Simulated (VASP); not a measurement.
# Ni (C2/c) in VASP: a series of runs, part 2 of 2

VASP 6.6.1. Earlier steps stand in the parts before.

### Step 3. Single point, PBE (11.89 Å³/atom)

This run uses another cell than the first one, of 11.89 Å³/atom.

INCAR

```
SYSTEM = Ni
  ALGO = Normal
  EDIFF = 1E-6
  ENCUT = 520
  GGA = PE
  ISIF = 2
  ISMEAR = -1
  LASPH = .True.
  LCHARG = .True.
  LELF = .True.
  LREAL = .False.
  LVHAR = .True.
  LWAVE = .False.
  NBANDS = 17
  NELM = 100
  PREC = Accurate
  SIGMA = 0.1
```

KPOINTS

```
k-points
0
Gamma
  17 17 16
  0 0 0
```

POSCAR

```
Ni
1.0
   -3.0233416188      3.0237016917      1.2487141387
    3.0237016917     -3.0233416188      1.2487141387
    1.5741370517      1.5741370517     -1.2480546646
Ni
2
Direct
    0.0000238181      0.9999761819      0.0000000000
    0.7499761819      0.2500238181      0.5000000000
```

Potentials or basis: VASP PAW PBE potentials, release 64 (Ni).

The run is started by

```
> cat potpaw_PBE.64/Ni/POTCAR > POTCAR
> mpirun -np 1 vasp_std > vasp.out
```

OUTCAR:

```text
SYSTEM = Ni
   EDIFF = 1E-6
   ENCUT = 520
   GGA = PE
   ISIF = 2
   ISMEAR = -1
   LASPH = .True.
   LREAL = .False.
   NELM = 100
   PREC = Accurate

 ion  position               nearest neighbor table
   1  0.000  1.000  0.000-   2 2.49   2 2.49   2 2.49   2 2.49   2 3.05   2 3.05   2 3.05   2 3.05

   2  0.750  0.250  0.500-   1 2.49   1 2.49   1 2.49   1 2.49   1 3.05   1 3.05   1 3.05   1 3.05

  LATTYP: Found a base centered monoclinic cell.
 ALAT       =     2.4974283293
 B/A-ratio  =     3.4242466787
 C/A-ratio  =     1.0219100889
 COS(beta)  =    -0.4888435610

  Lattice vectors:

 A1 = (  -3.0233416188,   3.0237016917,   1.2487141387)
 A2 = (   3.0237016917,  -3.0233416188,   1.2487141387)
 A3 = (   1.5741370517,   1.5741370517,  -1.2480546646)

Analysis of symmetry for initial positions (statically):
=====================================================================
 Subroutine PRICEL returns:
 Original cell was already a primitive cell.

 Routine SETGRP: Setting up the symmetry group for a
 base centered monoclinic supercell.

 Subroutine GETGRP returns: Found  4 space group operations
[... 165 lines left out ...]
  energy without entropy =      -10.52421715  energy(sigma->0) =      -10.61586588

 E-fermi :   8.0191     XC(G=0): -12.7306

 val. band max:        8.0184833256   @ k =   0.2941   0.1765   0.3750
 cond. band min:       8.0192068737   @ k =   0.2941   0.2353   0.3125
 fundamental gap:      0.0007235481
 Fermi energy:         8.0190656685

 k-point     1 :       0.0000    0.0000    0.0000
  band No.  band energies     occupation
      1      -0.2403      2.00000
      2       4.0303      2.00000
      3       6.0015      2.00000
      4       6.2816      2.00000
      5       6.6350      2.00000
      6       6.6520      2.00000
[... 457 lines left out ...]
      4       6.3077      2.00000
      5       6.6005      2.00000
      6       6.6483      2.00000
[... 9 lines left out ...]
     16      30.8641      0.00000
     17      31.6610      0.00000

 [... further k-points ...]

------------------------ aborting loop because EDIFF is reached ----------------------------------------

  FORCE on cell =-STRESS in cart. coord.  units (eV):
  Direction    XX          YY          ZZ          XY          YZ          ZX
  --------------------------------------------------------------------------------------
  -------------------------------------------------------------------------------------
  Total       -1.8298647     -1.8298647     -1.7513005     -0.0136391     -0.0024728     -0.0024727
  in kB     -123.3108447   -123.3108447   -118.0165620     -0.9191127     -0.1666394     -0.1666332
  external PRESSURE =    -121.5460838 kB  Pullay stress =       0.0000000 kB

 VOLUME and BASIS-vectors are now :
 -----------------------------------------------------------------------------
  energy-cutoff  :      520.00
  volume of cell :       23.78
      direct lattice vectors                 reciprocal lattice vectors
    -3.023341619  3.023701692  1.248714139     0.076030120  0.241400194  0.400366133
     3.023701692 -3.023341619  1.248714139     0.241400194  0.076030120  0.400366133
     1.574137052  1.574137052 -1.248054665     0.317598046  0.317598046 -0.000091581

 POSITION                                       TOTAL-FORCE (eV/Angst)
 -----------------------------------------------------------------------------------
      3.02356     -3.02320      1.24871         0.001052     -0.001052      0.000000
     -0.72437      2.29887      0.62469        -0.001052      0.001052     -0.000000
 -----------------------------------------------------------------------------------
    total drift:                                0.000000      0.000000     -0.000000

  FREE ENERGIE OF THE ION-ELECTRON SYSTEM (eV)
  ---------------------------------------------------
  free  energy   TOTEN  =       -10.7075146085 eV

  energy  without entropy=      -10.5242171544  energy(sigma->0) =      -10.61586588
```

stdout:

```text
POSCAR found type information on POSCAR Ni
 POSCAR found :  1 types and       2 ions
 scaLAPACK will be used
 LDA part: xc-table for (Slater+PW92), standard interpolation
 POSCAR, INCAR and KPOINTS ok, starting setup
 FFT: planning ... GRIDC
 FFT: planning ... GRID_SOFT
 FFT: planning ... GRID
 WAVECAR not read
 entering main loop
```

Run time: 6.7 min. Hardware: 1 thread of AMD EPYC 9R14 (Zen 4), shared host; peak memory 0.49 GiB.

What came out:

| Property | Result |
| --- | --- |
| Free energy | -10.7075 eV |
| Pressure | -12.2 GPa |
| Band gap on the k mesh | zero (bands 10 and 11 overlap by 0.64 eV) |

Levels at points of the mesh, in eV from the Fermi level:
| k point | band 8 | band 9 | band 10 | band 11 | band 12 | band 13 |
| --- | --- | --- | --- | --- | --- | --- |
| (0.00, 0.00, 0.00) | -1.16 | -0.50 | -0.47 | -0.28 | -0.03 | 5.05 |
| (0.00, 0.00, 0.50) | -0.48 | 0.04 | 0.04 | 2.18 | 2.18 | 10.22 |

Caveat: the cell stands under tension; the run has no spin polarisation.
